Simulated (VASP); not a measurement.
# GaN: single point with PBE+D4

The system is GaN, a slab with vacuum.

```
Ga N
1.0
     6.40186    0.00000    0.00000
    -3.20093    5.54418    0.00000
     0.00000    0.00000   21.02498
Ga N
4 4
Direct
  0.57143 0.85714 0.65454
  0.57676 0.36041 0.65617
  0.06937 0.85181 0.65617
  0.06816 0.35920 0.65617
  0.73784 0.69127 0.66905
  0.73730 0.18943 0.66905
  0.23914 0.69073 0.66905
  0.23810 0.19048 0.65133
```

```
Program                : VASP 6.6.1
Task                   : single point
Functional             : PBE
Dispersion             : D4
Potentials or basis    : VASP PAW PBE potentials, release 64 (Ga_d, N)
Cutoff                 : 520 eV
k mesh                 : 6 × 6 × 1
Occupations            : gaussian, width 0.04 eV
Spin                   : no spin polarisation
Dipole correction      : yes
Further INCAR settings : ALGO = Normal; EDIFF = 1e-06; NBANDS = 46; NELMDL = -8
```

- Largest force: 1.115 eV/Å
- Band gap on the k mesh: 2.12 eV (least direct gap 2.32 eV)
- Dispersion energy per atom: -0.158 eV

Forces on the atoms (eV/Å):
```
Ga   0.000  0.000  1.115
Ga  -0.616 -0.415  0.518
Ga  -0.051  0.741  0.518
Ga   0.667 -0.326  0.518
N   -0.023  0.053 -0.816
N   -0.034 -0.047 -0.816
N    0.057 -0.006 -0.816
N    0.000  0.000 -0.219
```

Levels at points of the mesh, in eV from the valence-band top:
```csv
k point,band 34,band 35,band 36,band 37,band 38,band 39
"(0.00, 0.00, 0.00)",-0.24,-0.20,-0.20,2.12,3.98,4.57
"(0.50, 0.00, 0.00)",-1.13,-0.43,-0.32,3.64,3.88,4.56
```

It took 15 min on 1 thread of Oxide Virtual Turin-like Processor, on a shared host, peak memory 0.77 GiB.
